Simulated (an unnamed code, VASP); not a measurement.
One calculation of Bi, two programs

INCAR

```
ALGO = Normal
EDIFF = 1E-7
EDIFFG = -0.05
ENCUT = 500
GGA = PE
GGA_COMPAT = False
IBRION = 2
ISIF = 3
ISMEAR = 0
LASPH = True
LCHARG = False
LREAL = False
LWAVE = False
NELM = 120
NELMIN = 4
NSW = 80
PREC = Accurate
SIGMA = 0.1
```

File KPOINTS:

```
k-points
0
Gamma
  8 8 8
```

The input POSCAR:

```
Bi
1.0
    0.0000000000      2.3146225464      2.3146225464
    2.3146225464      0.0000000000      2.3146225464
    2.3146225464      2.3146225464      0.0000000000
Bi
1
Direct
    0.0000000000      0.0000000000      0.0000000000
```

Input for the unnamed code:

```yaml
crystal:
  lattice:
    - [0.0, 2.3146225464, 2.3146225464]
    - [2.3146225464, 0.0, 2.3146225464]
    - [2.3146225464, 2.3146225464, 0.0]
  atoms:
    - { symbol: Bi, position: [0.0, 0.0, 0.0] }
basis:
  ecutwfc: 420
kpoints:
  mp_grid: { grid: [8, 8, 8] }
hamiltonian:
  xc: pbe
scf:
  occupations: { method: gaussian, width: 0.1 }
output:
  forces: true
  stress: true
  eigenvalues: true
relax:
  adjacent_minimum: "off"
  f_tol: 0.05
  max_steps: 60
  cell: { stress_tol: 0.5 }
```

Alike in both runs: task relaxation of cell and atoms; functional PBE; k mesh 8 × 8 × 8; occupations gaussian, width 0.1 eV; no spin polarisation.

```csv
,VASP,unnamed code
version,VASP 6.6.1,unnamed code
potentials or method,"VASP PAW PBE potentials, release 64 (Bi_d), cutoff 500 eV","scalar-relativistic, plane waves, PAW"
valence electrons in the cell,15,15
```

|  | VASP | unnamed code | unnamed code less VASP |
| --- | --- | --- | --- |
| gap on the k mesh at the Fermi level, each at its own relaxed structure (eV) | none | none | - |
| relaxed volume (Å³/atom) | 31.93 | 31.90 | -0.026 |
| relaxed cell length with the largest relative difference (Å) | 3.561 | 3.560 | -0.0010 |

A gap of «none» marks a metal or a gap that the smearing closes.

Neither program's run includes spin-orbit coupling. Noted on VASP's run: the volume moved by over 15 %.

Cost of the runs:

|  | unnamed code | VASP |
| --- | --- | --- |
| wall time | 5 s | not given |
| run on | 1 thread | 1 core |
| processor | Arm Neoverse V2 | Intel Xeon Platinum 8488C (Sapphire Rapids) |
| launch command | `dft run input.yaml --threads 1 --pin off --max-ram 2560MiB --backend cpu --events-out ev --progress --plain --runs-dir out` | `mpirun -np 1 vasp_std > vasp.out` |

Each time is that of a single run on a host shared with other jobs, which can slow it. The unnamed code's time covers its whole relaxation, of 7 steps. The unnamed code was a development build.
